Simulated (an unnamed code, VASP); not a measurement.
KTe2Ir: VASP beside the unnamed code

```xyz
4
Lattice="-2.4452 2.4452 4.4253 2.4452 -2.4452 4.4253 2.4452 2.4452 -4.4253" Properties=species:S:1:pos:R:3 pbc="T T T"
K     0.0000    0.0000    4.4253
Te    0.0000    2.4452    2.2127
Te    2.4452    0.0000    2.2127
Ir    0.0000    0.0000    0.0000
```

Change from the starting cell: species swapped into the LiTlPd2 type (I4/mmm, No. 139).

Alike in both runs: task single point; functional PBE; k mesh 6 × 6 × 6; occupations gaussian, width 0.1 eV; no spin polarisation.

```csv
,VASP,unnamed code
version,VASP 6.6.1,unnamed code
potentials or method,"VASP PAW PBE potentials, release 64 (K_sv, Te, Ir), cutoff 520 eV","scalar-relativistic, plane waves, PAW"
valence electrons in the cell,30,58
```

VASP gave:

* gap on the k mesh at the Fermi level (eV): none
* pressure (GPa): -3.7
* traceless stress, the component that is largest in VASP (GPa): -5.30

What did the unnamed code give for the same quantities?

gap on the k mesh at the Fermi level (eV): none; pressure (GPa): -3.7; traceless stress, the component that is largest in VASP (GPa): -5.34.

A gap of «none» marks a metal or a gap that the smearing closes. The functional is the same, so the differences come from potentials, cutoffs and numerics. VASP's potentials hold 30 valence electrons a cell and the unnamed code's 58, so a difference there can come from the potentials and not from the codes.

Neither program's run includes spin-orbit coupling.

Cost of the runs:

|  | VASP | unnamed code |
| --- | --- | --- |
| wall time | not given | 11 s |
| run on | 1 core | 1 thread |
| processor | Intel Xeon 6975P-C | Arm Neoverse N1 |
| launch command | `mpirun -np 1 vasp_std > vasp.out` | `dft run input.yaml --threads 1 --pin off --max-ram 2560MiB --backend cpu --events-out ev --progress --plain --runs-dir out` |

Each time is that of a single run on a shared host, so it is rough. A time includes anything else that the run computed. The unnamed code was a development build. These times show the scale of the cost.
